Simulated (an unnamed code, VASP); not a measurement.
One calculation of TaMo2Au2, two programs

```
CELL_PARAMETERS angstrom
-2.17533 2.17533 4.98519
2.17533 -2.17533 4.98519
2.17533 2.17533 -4.98519
ATOMIC_POSITIONS crystal
Ta 0.00000 0.00000 0.00000
Mo 0.61500 0.61500 0.00000
Mo 0.38500 0.38500 0.00000
Au 0.75000 0.25000 0.50000
Au 0.25000 0.75000 0.50000
```

Change from the starting cell: species swapped into the YbSi2Au2 type (I4/mmm, No. 139).

Alike in both runs: task relaxation of cell and atoms; functional PBE; k mesh 6 × 6 × 6; occupations gaussian, width 0.1 eV; no spin polarisation.

```csv
,VASP,unnamed code
version,VASP 6.6.1,unnamed code
potentials or method,"VASP PAW PBE potentials, release 64 (Ta_pv, Mo_sv, Au)","scalar-relativistic, plane waves, PAW"
plane-wave cutoff (eV),600,420
valence electrons in the cell,61,79
```

The unnamed code gave:

```
gap on the k mesh at the Fermi level, each at its own relaxed structure (eV)  : none
relaxed volume (Å³/atom)                                                      : 18.70
relaxed length of the cell vector where the two differ most in proportion (Å) : 6.966
```

Question: Estimate VASP's values.

Answer: gap on the k mesh at the Fermi level, each at its own relaxed structure (eV): none; relaxed volume (Å³/atom): 18.73; relaxed length of the cell vector where the two differ most in proportion (Å): 6.973.

A gap of «none» marks a metal or a gap that the smearing closes. VASP's potentials hold 61 valence electrons a cell and the unnamed code's 79, so a difference there can come from the potentials and not from the codes.

Neither program's run includes spin-orbit coupling.

Cost of the runs:

|  | VASP | unnamed code |
| --- | --- | --- |
| wall time | not given | 223 s |
| run on | 1 core | 1 thread |
| processor | Intel Xeon Platinum 8559C (Emerald Rapids) | Arm Neoverse N1 |
| launch command | `mpirun -np 1 vasp_std > vasp.out` | `dft run input.yaml --threads 1 --pin off --max-ram 2560MiB --backend cpu --events-out ev --progress --plain --runs-dir out` |

Each time is that of a single run on a shared host, so it is rough. The unnamed code's time covers its whole relaxation, of 14 steps. The unnamed code was a development build.
